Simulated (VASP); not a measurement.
# MoW (an interface model) in VASP: single point with LDA

Aim: the single point of MoW (an interface model) with LDA.

Program: VASP 6.6.1. These are calculated values, not measurements. Logs are shortened: lines on timing, memory, paths and dates and some standing lists are left out, and cuts for length are marked.

## Step 1: The cell of the first run

The cell holds layers of an interface, 8 atoms: a = 2.716 Å, b = 2.716 Å, c = 27.903 Å, α = 90.00°, β = 90.00°, γ = 109.47°.

## Step 2: Single point, LDA

INCAR reads:

```
PREC = Accurate
ENCUT = 400
EDIFF = 1E-6
ISMEAR = 1
SIGMA = 0.1
LREAL = F
LASPH = T
NELM = 120
ALGO = Normal
ISIF = 2
LWAVE = F
LCHARG = T
LDIPOL = T
IDIPOL = 3
DIPOL = 0.5 0.5 0.489
LELF = T
LVHAR = T
LVACPOTAV = T
NBANDS = 66
GGA_COMPAT = F
NELMDL = -8
```

KPOINTS reads:

```
regular mesh
0
Gamma
  14 14 1
```

POSCAR reads:

```
MoW
1.0
    2.7159738463      0.0000000004      0.0000000000
   -0.9053246482      2.5606446874      0.0000000000
    0.0000000000      0.0000000000     27.9029086520
W Mo
4 4
Direct
    0.0000000000      0.0000000000      0.2150313458
    0.4998766467      0.5001233533      0.2914969313
    0.0000628980     -0.0000628980      0.3711907043
    0.5004413043      0.4995586957      0.4506560469
    0.0003065174      0.9996934826      0.5295943345
    0.5007665465      0.4992334535      0.6079289718
    0.0007010981      0.9992989019      0.6868391830
    0.5006775460      0.4993224540      0.7611210913
```

Potentials or basis: VASP PAW LDA potentials, release 64 (W_sv, Mo_sv).

Launch:

```
> cat potpaw_LDA.64/W_sv/POTCAR potpaw_LDA.64/Mo_sv/POTCAR > POTCAR
> mpirun -np 1 vasp_std > vasp.out
```

OUTCAR:

```text
PREC = Accurate
   ENCUT = 400
   EDIFF = 1E-6
   ISMEAR = 1
   LREAL = F
   LASPH = T
   NELM = 120
   ISIF = 2
   NELMDL = -8

 ion  position               nearest neighbor table
   1  0.000  0.000  0.215-   2 2.65   2 2.65   2 3.08   2 3.08
   2  0.500  0.500  0.291-   1 2.65   1 2.65   3 2.72   3 2.72   1 3.08   1 3.08   3 3.14   3 3.14

   3  0.000  1.000  0.371-   4 2.72   4 2.72   2 2.72   2 2.72   4 3.13   4 3.14   2 3.14   2 3.14

   4  0.500  0.500  0.451-   5 2.70   5 2.70   3 2.72   3 2.72   5 3.13   5 3.13   3 3.13   3 3.14

   5  0.000  1.000  0.530-   6 2.69   6 2.69   4 2.70   4 2.70   6 3.11   6 3.12   4 3.13   4 3.13

   6  0.501  0.499  0.608-   5 2.69   5 2.69   7 2.70   7 2.70   5 3.11   5 3.12   7 3.12   7 3.13

   7  0.001  0.999  0.687-   8 2.60   8 2.60   6 2.70   6 2.70   8 3.04   8 3.04   6 3.12   6 3.13

   8  0.501  0.499  0.761-   7 2.60   7 2.60   7 3.04   7 3.04

  LATTYP: Found a base centered orthorhombic cell.
 ALAT       =     3.1361364345
 B/A-ratio  =     1.4142135813
 C/A-ratio  =     8.8972240956

  Lattice vectors:

 A1 = (   2.7159738463,   0.0000000004,   0.0000000000)
 A2 = (  -0.9053246482,   2.5606446874,   0.0000000000)
 A3 = (   0.0000000000,   0.0000000000,  27.9029086520)

Analysis of symmetry for initial positions (statically):
=====================================================================
 Subroutine PRICEL returns:
 Original cell was already a primitive cell.

 Routine SETGRP: Setting up the symmetry group for a
 base centered orthorhombic supercell.

 Subroutine GETGRP returns: Found  2 space group operations
 (whereof  2 operations were pure point group operations)
 out of a pool of  8 trial point group operations.

The static configuration has the point symmetry C_1h.

Analysis of symmetry for dynamics (positions and initial velocities):
=====================================================================
 Subroutine PRICEL returns:
 Original cell was already a primitive cell.

 Routine SETGRP: Setting up the symmetry group for a
 base centered orthorhombic supercell.

 Subroutine GETGRP returns: Found  2 space group operations
 (whereof  2 operations were pure point group operations)
 out of a pool of  8 trial point group operations.

The dynamic configuration has the point symmetry C_1h.

 Subroutine INISYM returns: Found  2 space group operations
 (whereof  2 operations are pure point group operations),
 and found     1 'primitive' translations

----------------------------------------------------------------------------------------

                                     Primitive cell

  volume of cell :     194.0548

  direct lattice vectors                    reciprocal lattice vectors
     2.715973846  0.000000000  0.000000000     0.368192058  0.130175556  0.000000000
    -0.905324648  2.560644687  0.000000000    -0.000000000  0.390526653  0.000000000
     0.000000000  0.000000000 27.902908652     0.000000000  0.000000000  0.035838558

  length of vectors
     2.715973846  2.715973846 27.902908652     0.390526653  0.390526653  0.035838558

  position of ions in fractional coordinates (direct lattice)
     0.000000000  0.000000000  0.215031346
     0.499876647  0.500123353  0.291496931
     0.000062898  0.999937102  0.371190704
     0.500441304  0.499558696  0.450656047
     0.000306517  0.999693483  0.529594334
     0.500766547  0.499233453  0.607928972
     0.000701098  0.999298902  0.686839183
     0.500677546  0.499322454  0.761121091

  ion indices of the primitive-cell ions
   primitive index   ion index
                 1           1
                 2           2
                 3           3
                 4           4
                 5           5
                 6           6
                 7           7
                 8           8

----------------------------------------------------------------------------------------

 KPOINTS: regular mesh

Automatic generation of k-mesh.
 Grid dimensions read from file:
 generate k-points for:   14   14    1

 Generating k-lattice:

  Cartesian coordinates                     Fractional coordinates (reciprocal lattice)
     0.026299433  0.009298254  0.000000000     0.071428571  0.000000000  0.000000000
    -0.000000000  0.027894761  0.000000000    -0.000000000  0.071428571  0.000000000
     0.000000000  0.000000000  0.035838558     0.000000000  0.000000000  1.000000000

  Length of vectors
     0.027894761  0.027894761  0.035838558

  Shift w.r.t. Gamma in fractional coordinates (k-lattice)
     0.000000000  0.000000000  0.000000000

 Subroutine IBZKPT returns following result:
 ===========================================

 Found     57 irreducible k-points:

 Following reciprocal coordinates:
            Coordinates               Weight
  0.000000  0.000000  0.000000      1.000000
  0.071429 -0.000000  0.000000      4.000000
  0.142857 -0.000000  0.000000      4.000000
  0.214286 -0.000000  0.000000      4.000000
  0.285714 -0.000000  0.000000      4.000000
  0.357143  0.000000  0.000000      4.000000
[... 16 lines left out ...]
  0.214286  0.142857  0.000000      4.000000
  0.285714  0.142857  0.000000      4.000000
 [... further k-points ...]
   k-points           NKPTS =     57   k-points in BZ     NKDIM =     57   number of bands    NBANDS=     66
   number of dos      NEDOS =    301   number of ions     NIONS =      8
   total plane-waves  NPLWV =  62208
   dimension x,y,z NGX =    18 NGY =   18 NGZ =  192
   dimension x,y,z NGXF=    36 NGYF=   36 NGZF=  384
   ions per type =               4   4
   NGX,Y,Z   is equivalent  to a cutoff of  11.02, 11.02, 11.44 a.u.
   NGXF,Y,Z  is equivalent  to a cutoff of  22.04, 22.04, 22.88 a.u.
 SYSTEM =  unknown system
   PREC   = accura    normal or accurate (medium, high low for compatibility)
   ISTART =      0    job   : 0-new  1-cont  2-samecut
   ICHARG =      2    charge: 1-file 2-atom 10-const
   ISPIN  =      1    spin polarized calculation?
   LNONCOLLINEAR =      F non collinear calculations
   LSORBIT =      F    spin-orbit coupling
   LASPH  =      T    aspherical Exc in radial PAW
   ENCUT  =  400.0 eV  29.40 Ry    5.42 a.u.   4.43  4.43 45.50*2*pi/ulx,y,z
   NELM   =    120;   NELMIN=  2; NELMDL= -8     # of ELM steps
   EDIFF  = 0.1E-05   stopping-criterion for ELM
   LREAL  =      F    real-space projection
   EDIFFG = 0.1E-04   stopping-criterion for IOM
   NSW    =      0    number of steps for IOM
   IBRION =     -1    ionic relax: 0-MD 1-quasi-New 2-CG
   NFREE  =      0    steps in history (QN), initial steepest desc. (CG)
   ISIF   =      2    stress and relaxation
   ISYM   =      2    0-nonsym 1-usesym 2-fastsym
   POTIM  = 0.5000    time-step for ionic-motion
   TEBEG  =    0.0;   TEEND  =   0.0 temperature during run
   PSTRESS=    0.0 pullay stress
   NELECT =     112.0000    total number of electrons
   NUPDOWN=      -1.0000    fix difference up-down
   EMIN   =  10.00;   EMAX   =-10.00  energy-range for DOS
   EFERMI =   0.00;   METHOD = LEGACY
   ISMEAR =     1;   SIGMA  =   0.10  broadening in eV -4-tet -1-fermi 0-gaus
   EFERMI_NEDOS =   21; number of points for ismear=-14 and -15
   IALGO  =     38    algorithm
   IMIX   =      4    mixing-type and parameters
     AMIX     =   0.40;   BMIX     =  1.00
     AMIX_MAG =   1.60;   BMIX_MAG =  1.00
  volume/ion in A,a.u.               =      24.26       163.69
  Fermi-wavevector in a.u.,A,eV,Ry     =   1.363032  2.575757 25.277668  1.857856
  Thomas-Fermi vector in A             =   2.489470
   LORBIT       =      0    0 simple, 1 ext, 2 COOP (PROOUT), +10 PAW based schemes
   GGA     = CA    functional components
   LHFCALC =     F    Hartree Fock is set to
   AEXX    =    0.0000 exact exchange contribution
   IVDW    =     0    specifies the selected vdW correction
   LEPSILON=     F    determine dielectric tensor
   LRPA    =     F    only Hartree local field effects (RPA)
 non-spin polarized calculation
 Methfessel and Paxton  Order N= 1 SIGMA  =   0.10
  energy-cutoff  :      400.00
  volume of cell :      194.05
 maximum number of plane-waves:      3593
 NGX is ok and might be reduce to    18
   NGX =  9   NGY =  9   NGZ = 91

 dipolmoment           0.000000      0.000000      0.007944 electrons x Angstroem

 number of electron     112.0000012 magnetization

 dipolmoment           0.000000      0.000000     -0.008519 electrons x Angstroem

 Free energy of the ion-electron system (eV)
  ---------------------------------------------------
  ext. energy  EPLUGINS =         0.00000000
  ---------------------------------------------------
  free energy    TOTEN  =      -101.94028623 eV

  energy without entropy =     -101.93950058  energy(sigma->0) =     -101.94002435

 E-fermi :   6.0468     XC(G=0):  -9.5234

 val. band max:        6.0441915396   @ k =   0.4286   0.0714   0.0000
 cond. band min:       6.0562889530   @ k =  -0.2857   0.2143   0.0000
 fundamental gap:      0.0120974135
 Fermi energy:         6.0468252638

 k-point     1 :       0.0000    0.0000    0.0000
  band No.  band energies     occupation
      1     -67.7385      2.00000
      2     -67.6806      2.00000
      3     -67.6244      2.00000
      4     -67.4949      2.00000
      5     -54.9227      2.00000
      6     -54.8310      2.00000
[... 58 lines left out ...]
     65       7.6137     -0.00000
     66       7.7122     -0.00000

 k-point     2 :       0.0714   -0.0000    0.0000
  band No.  band energies     occupation
      1     -67.7332      2.00000
      2     -67.6763      2.00000
      3     -67.6216      2.00000
      4     -67.4918      2.00000
      5     -54.9125      2.00000
      6     -54.8228      2.00000
[... 1507 lines left out ...]
     65       8.1018      0.00000
     66       8.1833      0.00000

 k-point    24 :       0.2857    0.1429    0.0000
  band No.  band energies     occupation
      1     -67.6349      2.00000
      2     -67.6118      2.00000
      3     -67.5895      2.00000
      4     -67.4459      2.00000
      5     -54.7212      2.00000
      6     -54.6884      2.00000
[... 58 lines left out ...]
     65       8.2697      0.00000
     66       8.3698      0.00000

 [... further k-points ...]

------------------------ aborting loop because EDIFF is reached ----------------------------------------

  FORCE on cell =-STRESS in cart. coord.  units (eV):
  Direction    XX          YY          ZZ          XY          YZ          ZX
  --------------------------------------------------------------------------------------
  -------------------------------------------------------------------------------------
  Total       -3.4552670     -3.9628777      0.7870803     -0.7178699      0.0122006     -0.0172541
  in kB      -28.5277696    -32.7187627      6.4983819     -5.9269590      0.1007317     -0.1424557
  external PRESSURE =     -18.2493835 kB  Pullay stress =       0.0000000 kB

 VOLUME and BASIS-vectors are now :
 -----------------------------------------------------------------------------
  energy-cutoff  :      400.00
  volume of cell :      194.05
      direct lattice vectors                 reciprocal lattice vectors
     2.715973846  0.000000000  0.000000000     0.368192058  0.130175556  0.000000000
    -0.905324648  2.560644687  0.000000000    -0.000000000  0.390526653  0.000000000
     0.000000000  0.000000000 27.902908652     0.000000000  0.000000000  0.035838558

 POSITION                                       TOTAL-FORCE (eV/Angst)
 -----------------------------------------------------------------------------------
      0.00000      0.00000      6.00000        -0.001830      0.001294     -0.099060
      0.90488      1.28064      8.13361         0.004225     -0.002988      0.009889
     -0.90510      2.56048     10.35730         0.002364     -0.001672      0.004327
      0.90692      1.27919     12.57461        -0.006761      0.004781      0.014843
     -0.90421      2.55986     14.77722         0.007899     -0.005585      0.014819
      0.90810      1.27836     16.96299        -0.006673      0.004719      0.005889
     -0.90279      2.55885     19.16481         0.000577     -0.000408     -0.017505
      0.90778      1.27859     21.23749         0.000199     -0.000141      0.066798
 -----------------------------------------------------------------------------------
    total drift:                               -0.000212      0.000150      0.000411

  FREE ENERGIE OF THE ION-ELECTRON SYSTEM (eV)
  ---------------------------------------------------
  free  energy   TOTEN  =      -101.9402862345 eV

  energy  without entropy=     -101.9395005756  energy(sigma->0) =     -101.94002435

 vacuum level on the upper side and lower side of the slab        10.875        11.095
```

Wall time 30 min (1 thread of Intel Xeon Platinum 8375C at 2.90GHz (Ice Lake), shared host); peak memory 0.46 GiB.

What came out:

```yaml
Free_energy: -101.9403 eV
Largest_force: 0.099 eV/Å
Band_gap_on_the_k_mesh: zero (bands 56 and 57 overlap by 2.38 eV)
```

Forces in eV/Å, atoms in the order of the input:
```
W   -0.002  0.001 -0.099
W    0.004 -0.003  0.010
W    0.002 -0.002  0.004
W   -0.007  0.005  0.015
Mo   0.008 -0.006  0.015
Mo  -0.007  0.005  0.006
Mo   0.001  0.000 -0.018
Mo   0.000  0.000  0.067
```

Levels at points of the mesh, in eV from the Fermi level:
| k point | band 54 | band 55 | band 56 | band 57 | band 58 | band 59 |
| --- | --- | --- | --- | --- | --- | --- |
| (0.00, 0.00, 0.00) | -1.30 | -1.14 | -0.98 | -0.31 | -0.12 | 0.65 |
| (0.50, 0.00, 0.00) | 0.31 | 1.13 | 1.35 | 1.37 | 1.53 | 1.54 |
| (0.50, 0.50, 0.00) | 0.45 | 0.85 | 1.30 | 1.34 | 1.69 | 1.79 |

Caveat: spin-orbit coupling is left out, which moves the levels of the heavy elements.
